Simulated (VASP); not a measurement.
Runs of VASP 6.6.1 on Si. The structure is that of space group Fd-3m (No. 227), or close to it. The cells are those of the table. 

```csv
task,cell,cutoff (eV),smearing,gap on the mesh (eV),pressure (GPa)
single point,"a = 3.600 Å, angles 60.0°, 2 atoms",520,methfessel-paxton 0.0278 eV,0.17,(b)
single point,"a = 3.751 Å, angles 60.0°, 2 atoms",520,methfessel-paxton 0.05 eV,0.45,9.9
single point,"a = 3.666 Å, angles 60.0°, 2 atoms",520,methfessel-paxton 0.05 eV,(a),19.9
single point,"a = 3.868 Å, angles 60.0°, 2 atoms",520,methfessel-paxton 0.05 eV,0.62,-0.1
relaxation of cell and atoms,"relaxed to 10 GPa from a = 3.840 Å, angles 60.0°, 2 atoms",600,methfessel-paxton 0.05 eV,0.45,9.9
relaxation of cell and atoms,"relaxed from a = 3.840 Å, angles 60.0°, 2 atoms",600,methfessel-paxton 0.05 eV,0.62,0.0
```

Alike in all rows: level PBE; potentials or basis VASP PAW PBE potentials, release 64 (Si); no spin polarisation; k mesh 15 × 15 × 15.

Problem. Estimate the missing entries.

Solution. (a) 0.31; (b) 29.9.

Caveats: an odd mesh through Γ misses points on the zone boundary, where band edges can lie; the cell stands under pressure (at least some runs); the cell is relaxed towards a set pressure, so the run minimises the enthalpy, not the energy (at least some runs).

Wall-clock times with 2 atoms in the input: PBE single point (4 runs), 28 to 34 s each; PBE cell relaxation (2 runs), 65 to 69 s each. They ran on one MPI rank of AMD EPYC 7R13 (Zen 3). Launch command: `mpirun -np 1 vasp_std > vasp.out`. The times give a sense of scale, and aren't a controlled comparison. The hosts were shared with other jobs.
